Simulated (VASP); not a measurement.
Lu:

```
Lu
1.0
     3.17004    0.00000    0.00000
     0.00000    3.17004    0.00000
     0.00000    0.00000    3.17004
Lu
1
Direct
  0.00000 0.00000 0.00000
```

This isn't the form of Lu at room conditions, which is hcp.

```yaml
Program: VASP 6.6.1
Task: relaxation of cell and atoms
Functional: LDA
Potentials_or_basis: VASP PAW PBE potentials, release 64 (Lu)
Cutoff: 600 eV
k_mesh: 10 × 10 × 10
Occupations: fermi-dirac, width 0.1 eV
Spin: no spin polarisation
```

At the start: pressure -3.2 GPa; volume 31.86 Å³/atom.

Q: Where does the relaxation end?

A: Over 7 steps the energy falls by 36.4 meV/atom and the volume is 28.53 Å³/atom (-10.5 %); space group Pm-3m (No. 221, to 0.1 Å) before and after.

Step by step:
| step | energy change (eV) | largest force (eV/Å) | pressure (GPa) | volume (Å³) |
| --- | --- | --- | --- | --- |
| 1 | 0.0000 | 0.0000 | -3.24 | 31.86 |
| 2 | -0.0356 | 0.0000 | -0.07 | 28.98 |
| 3 | -0.0357 | 0.0000 | -0.51 | 28.94 |
| 4 | -0.0359 | 0.0000 | -0.44 | 28.88 |
| 5 | -0.0362 | 0.0000 | -0.24 | 28.72 |
| 6 | -0.0363 | 0.0000 | 0.18 | 28.38 |
| 7 | -0.0364 | 0.0000 | 0.04 | 28.53 |

Final structure:
```cif
data_structure
_symmetry_space_group_name_H-M 'P 1'
_symmetry_Int_Tables_number 1
_cell_length_a 3.0555
_cell_length_b 3.0555
_cell_length_c 3.0555
_cell_angle_alpha 90.000
_cell_angle_beta 90.000
_cell_angle_gamma 90.000
_cell_volume 28.53
loop_
_atom_site_label
_atom_site_type_symbol
_atom_site_fract_x
_atom_site_fract_y
_atom_site_fract_z
_atom_site_occupancy
Lu1 Lu 0.00000 0.00000 0.00000 1
```

Caveat: the PAW data sets were made with another functional, which shifts forces and pressure a little.

Cost: the LDA cell relaxation behind this took 6.7 min of wall time on one MPI rank of Intel Xeon 8259CL. The command was `mpirun -np 1 vasp_std > vasp.out`. The host was shared, so the time is rough.
